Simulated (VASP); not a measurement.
# Yb (Pm-3m) in VASP: further runs

Aim: see how the results for Yb move with the level of theory and the settings. Levels: PBE, HSE06. Tasks: single point.

Everything below comes from runs of VASP 6.6.1. Logs are shortened: lines on timing, memory, paths and dates and some standing lists are left out, and cuts for length are marked.

## (1) The cell of the first run

It takes space group Pm-3m (No. 221, cubic). The conventional cell has a = 3.390 Å, b = 3.390 Å, c = 3.390 Å, α = 90.00°, β = 90.00°, γ = 90.00°. Yb (site symmetry m-3m) has 6 Yb at 3.39 Å within 4.5 Å.

## (2) Single point, PBE

Contents of INCAR:

```
SYSTEM = Yb
ALGO     = Normal         ! electronic algorithm
EDIFF    = 1E-6           ! SCF threshold, eV
ENCUT    = 520            ! plane-wave cutoff, eV
GGA      = PE             ! functional
ISIF     = 2              ! what is computed and relaxed
ISMEAR   = -1             ! smearing method
LASPH    = .True.         ! aspherical terms in the spheres
LCHARG   = .False.        ! write CHGCAR
LREAL    = .False.        ! projectors in reciprocal space
LWAVE    = .False.        ! write WAVECAR
NBANDS   = 18             ! bands
NELM     = 100            ! most SCF steps
PREC     = Accurate       ! precision mode
SIGMA    = 0.1            ! smearing width, eV
```

Contents of KPOINTS:

```
k-points
0
Gamma
  15 15 15
  0 0 0
```

Contents of POSCAR:

```
Yb
1.0
    3.3895683111      0.0000000000      0.0000000000
    0.0000000000      3.3895683111      0.0000000000
    0.0000000000      0.0000000000      3.3895683111
Yb
1
Direct
    0.0000000000      0.0000000000      0.0000000000
```

Potentials or basis: VASP PAW PBE potentials, release 64 (Yb).

Command:

```bash
$ cat potpaw_PBE.64/Yb/POTCAR > POTCAR
$ mpirun -np 1 vasp_std > vasp.out
```

OUTCAR:

```text
SYSTEM = Yb
   EDIFF = 1E-6
   ENCUT = 520
   GGA = PE
   ISIF = 2
   ISMEAR = -1
   LASPH = .True.
   LREAL = .False.
   NELM = 100
   PREC = Accurate

 ion  position               nearest neighbor table
   1  0.000  0.000  0.000-

  LATTYP: Found a simple cubic cell.
 ALAT       =     3.3895683111

  Lattice vectors:

 A1 = (   3.3895683111,   0.0000000000,   0.0000000000)
 A2 = (   0.0000000000,   3.3895683111,   0.0000000000)
 A3 = (   0.0000000000,   0.0000000000,   3.3895683111)

Analysis of symmetry for initial positions (statically):
=====================================================================
 Subroutine PRICEL returns:
 Original cell was already a primitive cell.

 Routine SETGRP: Setting up the symmetry group for a
 simple cubic supercell.

 Subroutine GETGRP returns: Found 48 space group operations
 (whereof 48 operations were pure point group operations)
 out of a pool of 48 trial point group operations.

The static configuration has the point symmetry O_h .

Analysis of symmetry for dynamics (positions and initial velocities):
=====================================================================
 Subroutine PRICEL returns:
 Original cell was already a primitive cell.

 Routine SETGRP: Setting up the symmetry group for a
 simple cubic supercell.

 Subroutine GETGRP returns: Found 48 space group operations
 (whereof 48 operations were pure point group operations)
 out of a pool of 48 trial point group operations.

The dynamic configuration has the point symmetry O_h .

 Subroutine INISYM returns: Found 48 space group operations
 (whereof 48 operations are pure point group operations),
 and found     1 'primitive' translations

----------------------------------------------------------------------------------------

                                     Primitive cell

  volume of cell :      38.9433

  direct lattice vectors                    reciprocal lattice vectors
     3.389568311  0.000000000  0.000000000     0.295022819  0.000000000  0.000000000
     0.000000000  3.389568311  0.000000000     0.000000000  0.295022819  0.000000000
     0.000000000  0.000000000  3.389568311     0.000000000  0.000000000  0.295022819

  length of vectors
     3.389568311  3.389568311  3.389568311     0.295022819  0.295022819  0.295022819

  position of ions in fractional coordinates (direct lattice)
     0.000000000  0.000000000  0.000000000

  ion indices of the primitive-cell ions
   primitive index   ion index
                 1           1

----------------------------------------------------------------------------------------

 KPOINTS: k-points

Automatic generation of k-mesh.
 Grid dimensions read from file:
 generate k-points for:   15   15   15

 Generating k-lattice:

  Cartesian coordinates                     Fractional coordinates (reciprocal lattice)
     0.019668188  0.000000000  0.000000000     0.066666667  0.000000000  0.000000000
     0.000000000  0.019668188  0.000000000     0.000000000  0.066666667  0.000000000
     0.000000000  0.000000000  0.019668188     0.000000000  0.000000000  0.066666667

  Length of vectors
     0.019668188  0.019668188  0.019668188

  Shift w.r.t. Gamma in fractional coordinates (k-lattice)
     0.000000000  0.000000000  0.000000000

 Subroutine IBZKPT returns following result:
 ===========================================

 Found    120 irreducible k-points:

 Following reciprocal coordinates:
            Coordinates               Weight
  0.000000  0.000000  0.000000      1.000000
  0.066667  0.000000  0.000000      6.000000
  0.133333  0.000000  0.000000      6.000000
  0.200000  0.000000  0.000000      6.000000
  0.266667  0.000000  0.000000      6.000000
  0.333333  0.000000  0.000000      6.000000
[... 16 lines left out ...]
  0.266667  0.200000  0.000000     24.000000
  0.333333  0.200000  0.000000     24.000000
 [... further k-points ...]
   k-points           NKPTS =    120   k-points in BZ     NKDIM =    120   number of bands    NBANDS=     18
   number of dos      NEDOS =    301   number of ions     NIONS =      1
   total plane-waves  NPLWV =  21952
   dimension x,y,z NGX =    28 NGY =   28 NGZ =   28
   dimension x,y,z NGXF=    56 NGYF=   56 NGZF=   56
   ions per type =               1
   NGX,Y,Z   is equivalent  to a cutoff of  13.73, 13.73, 13.73 a.u.
   NGXF,Y,Z  is equivalent  to a cutoff of  27.47, 27.47, 27.47 a.u.
 SYSTEM =  Yb
   PREC   = accura    normal or accurate (medium, high low for compatibility)
   ISTART =      0    job   : 0-new  1-cont  2-samecut
   ICHARG =      2    charge: 1-file 2-atom 10-const
   ISPIN  =      1    spin polarized calculation?
   LNONCOLLINEAR =      F non collinear calculations
   LSORBIT =      F    spin-orbit coupling
   LASPH  =      T    aspherical Exc in radial PAW
   ENCUT  =  520.0 eV  38.22 Ry    6.18 a.u.   6.30  6.30  6.30*2*pi/ulx,y,z
   NELM   =    100;   NELMIN=  2; NELMDL= -5     # of ELM steps
   EDIFF  = 0.1E-05   stopping-criterion for ELM
   LREAL  =      F    real-space projection
   EDIFFG = 0.1E-04   stopping-criterion for IOM
   NSW    =      0    number of steps for IOM
   IBRION =     -1    ionic relax: 0-MD 1-quasi-New 2-CG
   NFREE  =      0    steps in history (QN), initial steepest desc. (CG)
   ISIF   =      2    stress and relaxation
   ISYM   =      2    0-nonsym 1-usesym 2-fastsym
   POTIM  = 0.5000    time-step for ionic-motion
   TEBEG  =    0.0;   TEEND  =   0.0 temperature during run
   PSTRESS=    0.0 pullay stress
   NELECT =      24.0000    total number of electrons
   NUPDOWN=      -1.0000    fix difference up-down
   EMIN   =  10.00;   EMAX   =-10.00  energy-range for DOS
   EFERMI =   0.00;   METHOD = LEGACY
   ISMEAR =    -1;   SIGMA  =   0.10  broadening in eV -4-tet -1-fermi 0-gaus
   EFERMI_NEDOS =   21; number of points for ismear=-14 and -15
   IALGO  =     38    algorithm
   IMIX   =      4    mixing-type and parameters
     AMIX     =   0.40;   BMIX     =  1.00
     AMIX_MAG =   1.60;   BMIX_MAG =  1.00
  volume/ion in A,a.u.               =      38.94       262.80
  Fermi-wavevector in a.u.,A,eV,Ry     =   1.393160  2.632690 26.407459  1.940894
  Thomas-Fermi vector in A             =   2.516833
   LORBIT       =      0    0 simple, 1 ext, 2 COOP (PROOUT), +10 PAW based schemes
   GGA     = PE    functional components
   LHFCALC =     F    Hartree Fock is set to
   AEXX    =    0.0000 exact exchange contribution
   IVDW    =     0    specifies the selected vdW correction
   LEPSILON=     F    determine dielectric tensor
   LRPA    =     F    only Hartree local field effects (RPA)
 non-spin polarized calculation
  energy-cutoff  :      520.00
  volume of cell :       38.94
 maximum number of plane-waves:      1064
 NGX is ok and might be reduce to    28
   NGX = 13   NGY = 13   NGZ = 13

 number of electron      24.0000001 magnetization

 Free energy of the ion-electron system (eV)
  ---------------------------------------------------
  ext. energy  EPLUGINS =         0.00000000
  ---------------------------------------------------
  free energy    TOTEN  =        -3.08804098 eV

  energy without entropy =       -2.99969595  energy(sigma->0) =       -3.04386847

 E-fermi :   1.1533     XC(G=0):  -9.0741

 val. band max:        1.1484195756   @ k =   0.4000   0.4000   0.3333
 cond. band min:       1.1535613494   @ k =   0.4667   0.3333   0.3333
 fundamental gap:      0.0051417738
 Fermi energy:         1.1532734738

 k-point     1 :       0.0000    0.0000    0.0000
  band No.  band energies     occupation
      1     -50.8016      2.00000
      2     -22.9734      2.00000
      3     -22.9734      2.00000
      4     -22.9734      2.00000
      5      -3.6151      2.00000
      6       0.6265      1.98974
[... 10 lines left out ...]
     17       7.6788      0.00000
     18      10.8703      0.00000

 k-point     2 :       0.0667    0.0000    0.0000
  band No.  band energies     occupation
      1     -50.8008      2.00000
      2     -22.9923      2.00000
      3     -22.9719      2.00000
      4     -22.9719      2.00000
      5      -3.5347      2.00000
      6       0.6227      1.99012
[... 10 lines left out ...]
     17       7.6907      0.00000
     18      10.3901      0.00000

 k-point     3 :       0.1333    0.0000    0.0000
  band No.  band energies     occupation
      1     -50.7986      2.00000
      2     -23.0451      2.00000
      3     -22.9674      2.00000
      4     -22.9674      2.00000
      5      -3.3000      2.00000
      6       0.6128      1.99105
[... 10 lines left out ...]
     17       7.7243      0.00000
     18       9.5204      0.00000

 k-point     4 :       0.2000    0.0000    0.0000
  band No.  band energies     occupation
      1     -50.7953      2.00000
      2     -23.1219      2.00000
      3     -22.9609      2.00000
      4     -22.9609      2.00000
      5      -2.9292      2.00000
      6       0.5998      1.99214
[... 10 lines left out ...]
     17       7.7745      0.00000
     18       8.7719      0.00000

 k-point     5 :       0.2667    0.0000    0.0000
  band No.  band energies     occupation
      1     -50.7915      2.00000
      2     -23.2087      2.00000
      3     -22.9533      2.00000
      4     -22.9533      2.00000
      5      -2.4496      2.00000
      6       0.5795      1.99357
[... 10 lines left out ...]
     17       7.8331      0.00000
     18       8.3730      0.00000

 k-point     6 :       0.3333    0.0000    0.0000
  band No.  band energies     occupation
      1     -50.7878      2.00000
      2     -23.2902      2.00000
      3     -22.9461      2.00000
      4     -22.9461      2.00000
      5      -1.8980      2.00000
      6       0.5605      1.99468
[... 307 lines left out ...]
 k-point    21 :       0.4667    0.1333    0.0000
  band No.  band energies     occupation
      1     -50.7804      2.00000
      2     -23.3782      2.00000
      3     -23.0059      2.00000
      4     -22.9316      2.00000
      5      -0.5503      2.00000
      6       0.4993      1.99711
[... 10 lines left out ...]
     17       7.4298      0.00000
     18       9.3378      0.00000

 k-point    22 :       0.2000    0.2000    0.0000
  band No.  band energies     occupation
      1     -50.7889      2.00000
      2     -23.1124      2.00000
      3     -23.1019      2.00000
      4     -22.9485      2.00000
      5      -2.2570      2.00000
      6       0.5983      1.99225
[... 10 lines left out ...]
     17       6.8680      0.00000
     18      10.0904      0.00000

 k-point    23 :       0.2667    0.2000    0.0000
  band No.  band energies     occupation
      1     -50.7852      2.00000
      2     -23.1929      2.00000
      3     -23.0979      2.00000
      4     -22.9411      2.00000
      5      -1.7905      2.00000
      6       0.5848      1.99323
[... 10 lines left out ...]
     17       6.8039      0.00000
     18       9.4598      0.00000

 k-point    24 :       0.3333    0.2000    0.0000
  band No.  band energies     occupation
      1     -50.7815      2.00000
      2     -23.2731      2.00000
      3     -23.0896      2.00000
      4     -22.9340      2.00000
      5      -1.2519      2.00000
      6       0.5665      1.99436
[... 10 lines left out ...]
     17       6.8569      0.00000
     18       9.1423      0.00000

 [... further k-points ...]
[... 5 lines left out ...]
  --------------------------------------------------------------------------------------
  -------------------------------------------------------------------------------------
  Total        0.2509374      0.2509374      0.2509374     -0.0000000     -0.0000000      0.0000000
  in kB       10.3238755     10.3238755     10.3238755     -0.0000000     -0.0000000      0.0000000
  external PRESSURE =      10.3238755 kB  Pullay stress =       0.0000000 kB

 VOLUME and BASIS-vectors are now :
 -----------------------------------------------------------------------------
  energy-cutoff  :      520.00
  volume of cell :       38.94
      direct lattice vectors                 reciprocal lattice vectors
     3.389568311  0.000000000  0.000000000     0.295022819  0.000000000  0.000000000
     0.000000000  3.389568311  0.000000000     0.000000000  0.295022819  0.000000000
     0.000000000  0.000000000  3.389568311     0.000000000  0.000000000  0.295022819

 POSITION                                       TOTAL-FORCE (eV/Angst)
 -----------------------------------------------------------------------------------
      0.00000      0.00000      0.00000         0.000000      0.000000      0.000000
 -----------------------------------------------------------------------------------
    total drift:                               -0.000000      0.000000     -0.000000

  FREE ENERGIE OF THE ION-ELECTRON SYSTEM (eV)
  ---------------------------------------------------
  free  energy   TOTEN  =        -3.0880409844 eV

  energy  without entropy=       -2.9996959458  energy(sigma->0) =       -3.04386847
```

Run time: 4.7 min. Hardware: 1 thread of AMD EPYC 7R43 (Zen 3), shared host; peak memory 0.21 GiB.

What came out:

| Quantity | Value |
| --- | --- |
| Free energy | -3.0880 eV |
| Pressure | 1.0 GPa |
| Band gap on the k mesh | zero (band 12 reaches 1.58 eV, above the bottom of band 13 at 0.96 eV) |

Levels at points of the mesh, in eV from the Fermi level:
```
           k point  band 9  band 10  band 11  band 12  band 13  band 14  band 15  band 16
(0.00, 0.00, 0.00)   -0.50    -0.50    -0.50    -0.44     0.66     0.66     6.53     6.53
```

Caveat: spin-orbit coupling is left out, which moves the levels of the heavy elements. Spin polarisation is off, so any magnetic state and its effect on volume and gap are missing.

## (3) Single point, PBE

Contents of INCAR:

```
SYSTEM = Yb
PREC     = Accurate       ! precision mode
ENCUT    = 520            ! plane-wave cutoff, eV
EDIFF    = 1E-6           ! SCF threshold, eV
ISMEAR   = -1             ! smearing method
SIGMA    = 0.1            ! smearing width, eV
LREAL    = .False.        ! projectors in reciprocal space
LASPH    = .True.         ! aspherical terms in the spheres
NELM     = 80             ! most SCF steps
ALGO     = Normal         ! electronic algorithm
ISIF     = 2              ! what is computed and relaxed
LWAVE    = .False.        ! write WAVECAR
LCHARG   = .False.        ! write CHGCAR
GGA      = PE             ! functional
NBANDS   = 18             ! bands
```

Contents of KPOINTS:

```
regular mesh
0
Gamma
  5 5 5
  0 0 0
```

Contents of POSCAR:

```
Yb
1.0
    3.3895682855      0.0000000000      0.0000000000
    0.0000000000      3.3895682855      0.0000000000
    0.0000000000      0.0000000000      3.3895682855
Yb
1
Direct
    0.0000000000      0.0000000000      0.0000000000
```

Potentials or basis: VASP PAW PBE potentials, release 64 (Yb).

Command:

```bash
$ cat potpaw_PBE.64/Yb/POTCAR > POTCAR
$ mpirun -np 1 vasp_std > vasp.out
```

It took 22 s on 1 thread of Intel Xeon 6975P-C, shared host; peak memory 0.16 GiB.

The run converged, but its numbers aren't listed here, since they failed a check.

Caveat: the k points lie up to 0.37 Å⁻¹ apart; the mesh shows a gap though the element is a metal; spin-orbit coupling is left out, which moves the levels of the heavy elements.

(Continued in part 2 of 2.)
